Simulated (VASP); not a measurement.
# B2Ru3 (P-3m1) in VASP: a series of runs

The runs below take B2Ru3 through single point, relaxation of cell and atoms, with PBE.

Program: VASP 6.6.1. These are calculated values, not measurements. Logs are shortened: lines on timing, memory, paths and dates and some standing lists are left out, and cuts for length are marked.

**1. The cell of the first run**

It takes space group P-3m1 (No. 164, trigonal). The conventional cell has a = 3.677 Å, b = 3.677 Å, c = 4.860 Å, α = 90.00°, β = 90.00°, γ = 120.00°. Within 3.0 Å of B (site symmetry 3m) lie 8 Ru at 2.19 to 2.64 Å and 3 B at 2.98 Å. Within 2.9 Å of Ru (site symmetry 3m) lie 5 B at 2.19 to 2.64 Å and 6 Ru at 2.65 to 2.71 Å. Ru (site symmetry -3m) has 6 B at 2.37 Å and 6 Ru at 2.65 Å within 3.1 Å.

**2. Single point, PBE**

File INCAR:

```
PREC     = Accurate       # precision mode
ENCUT    = 500            # plane-wave cutoff, eV
EDIFF    = 1E-6           # SCF threshold, eV
ISMEAR   = 0              # smearing method
SIGMA    = 0.2            # smearing width, eV
LREAL    = False          # projectors in reciprocal space
LASPH    = True           # aspherical terms in the spheres
NELM     = 120            # most SCF steps
ALGO     = Normal         # electronic algorithm
ISIF     = 2              # what is computed and relaxed
LWAVE    = False          # write WAVECAR
LCHARG   = False          # write CHGCAR
GGA      = PE             # functional
NBANDS   = 32             # bands
GGA_COMPAT= False
```

File KPOINTS:

```
regular mesh
0
Gamma
  5 5 4
```

File POSCAR:

```
B2Ru3
1.0
    3.6772977129      0.0000000000      0.0000000000
   -1.8386488565      3.1846332367      0.0000000000
    0.0000000000      0.0000000000      4.8601399131
B Ru
2 3
Direct
    0.3333333333      0.6666666667      0.2155570133
    0.6666666667      0.3333333333      0.7844429867
    0.3333333333      0.6666666667      0.6727112197
    0.6666666667      0.3333333333      0.3272887803
    0.0000000000      0.0000000000      0.0000000000
```

Potentials or basis: VASP PAW PBE potentials, release 64 (B, Ru_pv).

Launch:

```
cat potpaw_PBE.64/B/POTCAR potpaw_PBE.64/Ru_pv/POTCAR > POTCAR
mpirun -np 1 vasp_std > vasp.out
```

OUTCAR:

```text
PREC = Accurate
   ENCUT = 500
   EDIFF = 1E-6
   ISMEAR = 0
   LREAL = False
   LASPH = True
   NELM = 120
   ISIF = 2
   GGA = PE

 ion  position               nearest neighbor table
   1  0.333  0.667  0.216-   4 2.19   4 2.19   4 2.19   3 2.22   5 2.37   5 2.37   5 2.37   3 2.64

   2  0.667  0.333  0.784-   3 2.19   3 2.19   3 2.19   4 2.22   5 2.37   5 2.37   5 2.37   4 2.64

   3  0.333  0.667  0.673-   2 2.19   2 2.19   2 2.19   1 2.22   1 2.64   5 2.65   5 2.65   5 2.65
                             4 2.71   4 2.71   4 2.71
   4  0.667  0.333  0.327-   1 2.19   1 2.19   1 2.19   2 2.22   2 2.64   5 2.65   5 2.65   5 2.65
                             3 2.71   3 2.71   3 2.71
   5  0.000  0.000  0.000-   1 2.37   2 2.37   2 2.37   1 2.37   2 2.37   1 2.37   3 2.65   4 2.65
                             4 2.65   3 2.65   3 2.65   4 2.65

  LATTYP: Found a hexagonal cell.
 ALAT       =     3.6772977129
 C/A-ratio  =     1.3216607119

  Lattice vectors:

 A1 = (   3.6772977129,   0.0000000000,   0.0000000000)
 A2 = (  -1.8386488565,   3.1846332367,   0.0000000000)
 A3 = (   0.0000000000,   0.0000000000,   4.8601399131)

Analysis of symmetry for initial positions (statically):
=====================================================================
 Subroutine PRICEL returns:
 Original cell was already a primitive cell.

 Routine SETGRP: Setting up the symmetry group for a
 hexagonal supercell.

 Subroutine GETGRP returns: Found 12 space group operations
 (whereof 12 operations were pure point group operations)
 out of a pool of 24 trial point group operations.

The static configuration has the point symmetry D_3d.

Analysis of symmetry for dynamics (positions and initial velocities):
=====================================================================
 Subroutine PRICEL returns:
 Original cell was already a primitive cell.

 Routine SETGRP: Setting up the symmetry group for a
 hexagonal supercell.

 Subroutine GETGRP returns: Found 12 space group operations
 (whereof 12 operations were pure point group operations)
 out of a pool of 24 trial point group operations.

The dynamic configuration has the point symmetry D_3d.

 Subroutine INISYM returns: Found 12 space group operations
 (whereof 12 operations are pure point group operations),
 and found     1 'primitive' translations

----------------------------------------------------------------------------------------

                                     Primitive cell

  volume of cell :      56.9163

  direct lattice vectors                    reciprocal lattice vectors
     3.677297713  0.000000000  0.000000000     0.271938820  0.157003951  0.000000000
    -1.838648857  3.184633237  0.000000000     0.000000000  0.314007902  0.000000000
     0.000000000  0.000000000  4.860139913     0.000000000  0.000000000  0.205755393

  length of vectors
     3.677297713  3.677297713  4.860139913     0.314007902  0.314007902  0.205755393

  position of ions in fractional coordinates (direct lattice)
     0.333333333  0.666666667  0.215557013
     0.666666667  0.333333333  0.784442987
     0.333333333  0.666666667  0.672711220
     0.666666667  0.333333333  0.327288780
     0.000000000  0.000000000  0.000000000

  ion indices of the primitive-cell ions
   primitive index   ion index
                 1           1
                 2           2
                 3           3
                 4           4
                 5           5

----------------------------------------------------------------------------------------

 KPOINTS: regular mesh

Automatic generation of k-mesh.
 Grid dimensions read from file:
 generate k-points for:    5    5    4

 Generating k-lattice:

  Cartesian coordinates                     Fractional coordinates (reciprocal lattice)
     0.054387764  0.031400790  0.000000000     0.200000000  0.000000000  0.000000000
     0.000000000  0.062801580  0.000000000     0.000000000  0.200000000  0.000000000
     0.000000000  0.000000000  0.051438848     0.000000000  0.000000000  0.250000000

  Length of vectors
     0.062801580  0.062801580  0.051438848

  Shift w.r.t. Gamma in fractional coordinates (k-lattice)
     0.000000000  0.000000000  0.000000000

 Subroutine IBZKPT returns following result:
 ===========================================

 Found     17 irreducible k-points:

 Following reciprocal coordinates:
            Coordinates               Weight
  0.000000  0.000000  0.000000      1.000000
  0.200000 -0.000000  0.000000      6.000000
  0.400000  0.000000  0.000000      6.000000
  0.200000  0.200000  0.000000      6.000000
  0.400000  0.200000  0.000000      6.000000
  0.000000  0.000000  0.250000      2.000000
[... 9 lines left out ...]
  0.200000  0.200000  0.500000      6.000000
  0.400000  0.200000  0.500000      6.000000
   k-points           NKPTS =     17   k-points in BZ     NKDIM =     17   number of bands    NBANDS=     32
   number of dos      NEDOS =    301   number of ions     NIONS =      5
   total plane-waves  NPLWV =  28224
   dimension x,y,z NGX =    28 NGY =   28 NGZ =   36
   dimension x,y,z NGXF=    56 NGYF=   56 NGZF=   72
   ions per type =               2   3
   NGX,Y,Z   is equivalent  to a cutoff of  12.66, 12.66, 12.31 a.u.
   NGXF,Y,Z  is equivalent  to a cutoff of  25.32, 25.32, 24.63 a.u.
 SYSTEM =  unknown system
   PREC   = accura    normal or accurate (medium, high low for compatibility)
   ISTART =      0    job   : 0-new  1-cont  2-samecut
   ICHARG =      2    charge: 1-file 2-atom 10-const
   ISPIN  =      1    spin polarized calculation?
   LNONCOLLINEAR =      F non collinear calculations
   LSORBIT =      F    spin-orbit coupling
   LASPH  =      T    aspherical Exc in radial PAW
   ENCUT  =  500.0 eV  36.75 Ry    6.06 a.u.   6.70  6.70  8.86*2*pi/ulx,y,z
   NELM   =    120;   NELMIN=  2; NELMDL= -5     # of ELM steps
   EDIFF  = 0.1E-05   stopping-criterion for ELM
   LREAL  =      F    real-space projection
   EDIFFG = 0.1E-04   stopping-criterion for IOM
   NSW    =      0    number of steps for IOM
   IBRION =     -1    ionic relax: 0-MD 1-quasi-New 2-CG
   NFREE  =      0    steps in history (QN), initial steepest desc. (CG)
   ISIF   =      2    stress and relaxation
   ISYM   =      2    0-nonsym 1-usesym 2-fastsym
   POTIM  = 0.5000    time-step for ionic-motion
   TEBEG  =    0.0;   TEEND  =   0.0 temperature during run
   PSTRESS=    0.0 pullay stress
   NELECT =      48.0000    total number of electrons
   NUPDOWN=      -1.0000    fix difference up-down
   EMIN   =  10.00;   EMAX   =-10.00  energy-range for DOS
   EFERMI =   0.00;   METHOD = LEGACY
   ISMEAR =     0;   SIGMA  =   0.20  broadening in eV -4-tet -1-fermi 0-gaus
   EFERMI_NEDOS =   21; number of points for ismear=-14 and -15
   IALGO  =     38    algorithm
   IMIX   =      4    mixing-type and parameters
     AMIX     =   0.40;   BMIX     =  1.00
     AMIX_MAG =   1.60;   BMIX_MAG =  1.00
  volume/ion in A,a.u.               =      11.38        76.82
  Fermi-wavevector in a.u.,A,eV,Ry     =   1.546712  2.922863 32.549482  2.392319
  Thomas-Fermi vector in A             =   2.651909
   LORBIT       =      0    0 simple, 1 ext, 2 COOP (PROOUT), +10 PAW based schemes
   GGA     = PE    functional components
   LHFCALC =     F    Hartree Fock is set to
   AEXX    =    0.0000 exact exchange contribution
   IVDW    =     0    specifies the selected vdW correction
   LEPSILON=     F    determine dielectric tensor
   LRPA    =     F    only Hartree local field effects (RPA)
 non-spin polarized calculation
 Gauss-broadening in eV      SIGMA  =   0.20
  energy-cutoff  :      500.00
  volume of cell :       56.92
 maximum number of plane-waves:      1470
 NGX is ok and might be reduce to    28

 number of electron      48.0000002 magnetization

 Free energy of the ion-electron system (eV)
  ---------------------------------------------------
  ext. energy  EPLUGINS =         0.00000000
  ---------------------------------------------------
  free energy    TOTEN  =       -40.65973076 eV

  energy without entropy =      -40.56568992  energy(sigma->0) =      -40.61271034

 E-fermi :  10.5856     XC(G=0): -13.2791

 val. band max:       10.5347096351   @ k =   0.2000  -0.0000   0.0000
 cond. band min:      10.6165568649   @ k =   0.4000   0.0000   0.0000
 fundamental gap:      0.0818472298
 Fermi energy:        10.5855905860

 k-point     1 :       0.0000    0.0000    0.0000
  band No.  band energies     occupation
      1     -32.2610      2.00000
      2     -32.2275      2.00000
      3     -32.2275      2.00000
      4     -32.2237      2.00000
      5     -32.1900      2.00000
      6     -32.1900      2.00000
[... 24 lines left out ...]
     31      17.5557      0.00000
     32      17.5560      0.00000

 k-point     2 :       0.2000   -0.0000    0.0000
  band No.  band energies     occupation
      1     -32.3963      2.00000
      2     -32.3352      2.00000
      3     -32.3163      2.00000
      4     -32.1137      2.00000
      5     -32.0967      2.00000
      6     -31.9909      2.00000
[... 24 lines left out ...]
     31      16.2866      0.00000
     32      17.0704      0.00000

 k-point     3 :       0.4000    0.0000    0.0000
  band No.  band energies     occupation
      1     -32.4175      2.00000
      2     -32.3818      2.00000
      3     -32.3706      2.00000
      4     -32.1959      2.00000
      5     -32.0117      2.00000
      6     -32.0084      2.00000
[... 24 lines left out ...]
     31      15.8183      0.00000
     32      17.3430      0.00000

 k-point     4 :       0.2000    0.2000    0.0000
  band No.  band energies     occupation
      1     -32.4212      2.00000
      2     -32.3944      2.00000
      3     -32.2581      2.00000
      4     -32.2355      2.00000
      5     -32.0814      2.00000
      6     -32.0531      2.00000
[... 24 lines left out ...]
     31      16.2142      0.00000
     32      16.4766      0.00000

 k-point     5 :       0.4000    0.2000    0.0000
  band No.  band energies     occupation
      1     -32.3726      2.00000
      2     -32.3533      2.00000
      3     -32.3039      2.00000
      4     -32.2784      2.00000
      5     -32.1633      2.00000
      6     -32.1508      2.00000
[... 339 lines left out ...]
     31      17.0325      0.00000
     32      18.0751      0.00000

 k-point    15 :       0.4000    0.0000    0.5000
  band No.  band energies     occupation
      1     -32.4618      2.00000
      2     -32.2981      2.00000
      3     -32.2858      2.00000
      4     -32.2285      2.00000
      5     -32.2035      2.00000
      6     -32.0449      2.00000
[... 24 lines left out ...]
     31      15.9056      0.00000
     32      17.6913      0.00000

 k-point    16 :       0.2000    0.2000    0.5000
  band No.  band energies     occupation
      1     -32.3920      2.00000
      2     -32.3814      2.00000
      3     -32.3388      2.00000
      4     -32.1631      2.00000
      5     -32.1577      2.00000
      6     -31.9932      2.00000
[... 24 lines left out ...]
     31      15.3820      0.00000
     32      18.1206      0.00000

 k-point    17 :       0.4000    0.2000    0.5000
  band No.  band energies     occupation
      1     -32.4766      2.00000
      2     -32.4203      2.00000
      3     -32.3814      2.00000
      4     -32.0850      2.00000
      5     -32.0598      2.00000
      6     -31.9684      2.00000
[... 24 lines left out ...]
     31      17.0666      0.00000
     32      17.5367      0.00000

------------------------ aborting loop because EDIFF is reached ----------------------------------------

  FORCE on cell =-STRESS in cart. coord.  units (eV):
  Direction    XX          YY          ZZ          XY          YZ          ZX
  --------------------------------------------------------------------------------------
  -------------------------------------------------------------------------------------
  Total       -0.0794592     -0.0794592      0.0881064      0.0000000     -0.0000000      0.0000000
  in kB       -2.2367531     -2.2367531      2.4801688      0.0000000     -0.0000000      0.0000000
  external PRESSURE =      -0.6644458 kB  Pullay stress =       0.0000000 kB

 VOLUME and BASIS-vectors are now :
 -----------------------------------------------------------------------------
  energy-cutoff  :      500.00
  volume of cell :       56.92
      direct lattice vectors                 reciprocal lattice vectors
     3.677297713  0.000000000  0.000000000     0.271938820  0.157003951  0.000000000
    -1.838648857  3.184633237  0.000000000     0.000000000  0.314007902  0.000000000
     0.000000000  0.000000000  4.860139913     0.000000000  0.000000000  0.205755393

 POSITION                                       TOTAL-FORCE (eV/Angst)
 -----------------------------------------------------------------------------------
     -0.00000      2.12309      1.04764         0.000000      0.000000      0.002817
      1.83865      1.06154      3.81250        -0.000000      0.000000     -0.002817
     -0.00000      2.12309      3.26947        -0.000000      0.000000      0.001927
      1.83865      1.06154      1.59067        -0.000000     -0.000000     -0.001927
      0.00000      0.00000      0.00000         0.000000      0.000000      0.000000
 -----------------------------------------------------------------------------------
    total drift:                                0.000000     -0.000000     -0.000000

  FREE ENERGIE OF THE ION-ELECTRON SYSTEM (eV)
  ---------------------------------------------------
  free  energy   TOTEN  =       -40.6597307563 eV

  energy  without entropy=      -40.5656899197  energy(sigma->0) =      -40.61271034
```

Wall time 54 s (1 thread of Intel Xeon 8259CL, shared host); peak memory 0.18 GiB.

What came out:

```yaml
Free_energy: -40.6597 eV
Pressure: -0.1 GPa
Band_gap_on_the_k_mesh: zero (bands 24 and 25 overlap by 0.82 eV)
```

Forces in eV/Å, atoms in the order of the input:
```
B    0.000  0.000  0.003
B    0.000  0.000 -0.003
Ru   0.000  0.000  0.002
Ru   0.000  0.000 -0.002
Ru   0.000  0.000  0.000
```

Stress tensor (GPa, compression positive):
```
-0.22  0.00  0.00
 0.00 -0.22  0.00
 0.00  0.00  0.25
```

Caveat: the k points lie up to 0.39 Å⁻¹ apart, too coarse for converged energies and pressures of a metal.

**3. Single point, PBE**

File INCAR:

```
SYSTEM = B2Ru3
PREC     = Accurate       ! precision mode
ENCUT    = 500            ! plane-wave cutoff, eV
EDIFF    = 1E-6           ! SCF threshold, eV
ISMEAR   = 0              ! smearing method
SIGMA    = 0.2            ! smearing width, eV
LREAL    = .FALSE.        ! projectors in reciprocal space
LASPH    = .TRUE.         ! aspherical terms in the spheres
NELM     = 120            ! most SCF steps
ALGO     = Normal         ! electronic algorithm
ISIF     = 2              ! what is computed and relaxed
LWAVE    = .FALSE.        ! write WAVECAR
LCHARG   = .FALSE.        ! write CHGCAR
GGA      = PE             ! functional
NBANDS   = 32             ! bands
GGA_COMPAT= .FALSE.
```

File KPOINTS:

```
Automatic mesh
0
G
  5 5 4
  0 0 0
```

File POSCAR:

```
B2Ru3
1.0
    3.6698265131      0.0000000029      0.0000000000
   -1.8349132590      3.1781629863      0.0000000000
    0.0000000000      0.0000000000      4.8747175572
B Ru
2 3
Direct
    0.3333333333      0.6666666667      0.2165240698
    0.6666666667      0.3333333333      0.7834759302
    0.0000000000      0.0000000000      0.0000000000
    0.3333333333      0.6666666667      0.6721847097
    0.6666666667      0.3333333333      0.3278152903
```

Potentials or basis: VASP PAW PBE potentials, release 64 (B, Ru_pv).

Launch:

```
cat potpaw_PBE.64/B/POTCAR potpaw_PBE.64/Ru_pv/POTCAR > POTCAR
mpirun -np 1 vasp_std > vasp.out
```

Run time: 58 s. Hardware: 1 thread of Intel Xeon 8259CL, shared host; peak memory 0.18 GiB.

The run converged. Its results:

- Free energy: -40.6600 eV
- Pressure: 0.4 GPa
- Largest force: 0.011 eV/Å
- Band gap on the k mesh: zero (bands 24 and 25 overlap by 0.75 eV)

Forces in eV/Å, atoms in the order of the input:
```
B    0.000  0.000 -0.011
B    0.000  0.000  0.011
Ru   0.000  0.000  0.000
Ru   0.000  0.000  0.010
Ru   0.000  0.000 -0.010
```

Stress tensor (GPa, compression positive):
```
0.30 0.00 0.00
0.00 0.30 0.00
0.00 0.00 0.58
```

Levels at points of the mesh, in eV from the Fermi level:
| k point | band 21 | band 22 | band 23 | band 24 | band 25 | band 26 | band 27 | band 28 |
| --- | --- | --- | --- | --- | --- | --- | --- | --- |
| (0.00, 0.00, 0.00) | -0.24 | -0.09 | -0.09 | 0.30 | 0.60 | 0.60 | 1.03 | 3.25 |
| (0.00, 0.00, 0.50) | -1.56 | -0.59 | -0.59 | -0.53 | 1.77 | 2.50 | 2.50 | 5.73 |

Caveat: the k points lie up to 0.40 Å⁻¹ apart, too coarse for converged energies and pressures of a metal.

(Continued in part 2 of 2.)

The gap in the log of VASP goes by the Fermi energy; the results here count the filled bands.